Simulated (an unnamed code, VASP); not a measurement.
Two plane-wave programs on SrTe

POSCAR

```
SrTe
1.0
    4.0789690153      0.0000000000      0.0000000000
    0.0000000000      4.0789690153      0.0000000000
    0.0000000000      0.0000000000      4.0789690153
Sr Te
1 1
Direct
    0.0000000000      0.0000000000      0.0000000000
    0.5000000000      0.5000000000      0.5000000000
```

INCAR.step1

```
  PREC = Accurate
  ENCUT = 400
  EDIFF = 1E-5
  ISMEAR = 0
  SIGMA = 0.01
  LREAL = False
  LASPH = True
  NELM = 120
  ALGO = Normal
  ISIF = 2
  LWAVE = True
  NBANDS = 15
  GGA = PE
  GGA_COMPAT = False
```

Contents of INCAR.step2:

```
  PREC = Accurate
  ENCUT = 400
  EDIFF = 1E-6
  ISMEAR = 0
  SIGMA = 0.01
  LREAL = False
  LASPH = True
  NELM = 120
  ALGO = Normal
  ISIF = 2
  LWAVE = False
  LCHARG = True
  GGA = PE
  LHFCALC = True
  AEXX = 0.35
  PRECFOCK = Normal
  LELF = True
  LVHAR = True
  NBANDS = 15
  ISTART = 1
  GGA_COMPAT = False
```

KPOINTS

```
Automatic mesh
0
Gamma
  4 4 4
```

Input for the unnamed code:

```yaml
crystal:
  lattice:
    - [4.0789690153, 0.0, 0.0]
    - [0.0, 4.0789690153, 0.0]
    - [0.0, 0.0, 4.0789690153]
  atoms:
    - { symbol: Sr, position: [0.0, 0.0, 0.0] }
    - { symbol: Te, position: [0.5, 0.5, 0.5] }
kpoints:
  mp_grid: { grid: [4, 4, 4] }
hamiltonian:
  xc: { exchange: pbe, correlation: pbe, exx: { coeff: 0.35 } }
scf:
  occupations: { method: fixed }
  n_extra_bands: 4
output:
  forces: true
  stress: true
  eigenvalues: true
```

Alike in both runs: task single point; functional PBE-based global hybrid with a share of 0.35 of exact exchange; k mesh 4 × 4 × 4; no spin polarisation.

|  | VASP | unnamed code |
| --- | --- | --- |
| version | VASP 6.6.1 | unnamed code |
| potentials or method | VASP PAW PBE potentials, release 64 (Sr_sv, Te) | plane waves |
| plane-wave cutoff (eV) | 400 | 420 |
| occupations | gaussian, width 0.01 eV | fixed |
| valence electrons in the cell | 16 | 26 |

VASP gave:

| Quantity | Value |
| --- | --- |
| gap on the k mesh at the Fermi level (eV) | 2.34 |
| pressure (GPa) | -0.5 |

Problem. Estimate the unnamed code's values.

Solution. gap on the k mesh at the Fermi level (eV): 2.27; pressure (GPa): -0.3.

VASP's potentials were made for PBE, not for PBE-based global hybrid. VASP's potentials hold 16 valence electrons a cell and the unnamed code's 26, so a difference there can come from the potentials and not from the codes. The unnamed code's warnings: stress exchange threshold loose, stress scf threshold loose.

Spin-orbit coupling is off throughout.

How long it took:

|  | unnamed code | VASP |
| --- | --- | --- |
| wall time | 13 s | not given |
| run on | 4 threads | 1 core |
| processor | Arm Neoverse N1 | Intel Xeon 8259CL |
| launch command | `dft run input.yaml --threads 4 --pin off --max-ram 3686MiB --backend cpu --events-out ev --progress --plain --runs-dir out` | `mpirun -np 1 vasp_std > vasp.out` |

Each time is that of a single run on a host shared with other jobs, which can slow it. A time includes anything else that the run computed. The unnamed code was a development build. These times show the scale of the cost.
